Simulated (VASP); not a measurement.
The system is IrRh3.

```xyz
4
Lattice="3.8171 0.0000 0.0000 0.0000 3.8171 0.0000 0.0000 0.0000 3.8171" Properties=species:S:1:pos:R:3 pbc="T T T"
Ir    0.0000    0.0000    0.0000
Rh    0.0000    1.9085    1.9085
Rh    1.9085    0.0000    1.9085
Rh    1.9085    1.9085    0.0000
```

```yaml
Program: VASP 6.6.1
Task: relaxation of cell and atoms
Functional: PBEsol
Dispersion: D3(BJ)
Potentials_or_basis: VASP PAW PBE potentials, release 64 (Ir, Rh_pv)
Cutoff: 500 eV
k_mesh: 6 × 6 × 6
Occupations: fermi-dirac, width 0.1 eV
Spin: no spin polarisation
```

At the start: pressure -13.1 GPa; volume 13.90 Å³/atom.

How do energy, volume and symmetry change on relaxing?

Over 7 steps the energy falls by 25.0 meV/atom and the volume is 13.32 Å³/atom (-4.2 %); space group Pm-3m (No. 221, to 0.1 Å) before and after.

The path:
| step | energy change (eV) | largest force (eV/Å) | pressure (GPa) | volume (Å³) |
| --- | --- | --- | --- | --- |
| 1 | 0.0000 | 0.0000 | -13.15 | 55.61 |
| 2 | 0.9443 | 0.0000 | 59.88 | 46.93 |
| 3 | -0.0999 | 0.0000 | -0.73 | 53.39 |
| 4 | -0.1002 | 0.0000 | -0.15 | 53.30 |
| 5 | -0.1002 | 0.0000 | 0.15 | 53.26 |
| 6 | -0.1001 | 0.0000 | -0.37 | 53.34 |
| 7 | -0.1002 | 0.0000 | 0.01 | 53.28 |

Final structure:
```
CELL_PARAMETERS angstrom
3.76283 0.00000 0.00000
0.00000 3.76283 0.00000
0.00000 0.00000 3.76283
ATOMIC_POSITIONS crystal
Ir 0.00000 0.00000 0.00000
Rh 0.00000 0.50000 0.50000
Rh 0.50000 0.00000 0.50000
Rh 0.50000 0.50000 0.00000
```

Caveat: the PAW data sets were made with another functional, which shifts forces and pressure a little.

The PBEsol+D3(BJ) cell relaxation behind this (4 atoms in its input) took 3.6 min (wall time) on one MPI rank of Intel Xeon 8481C. Launch command: `mpirun -np 1 vasp_std > vasp.out`. The host was shared with other jobs, which can slow a run.
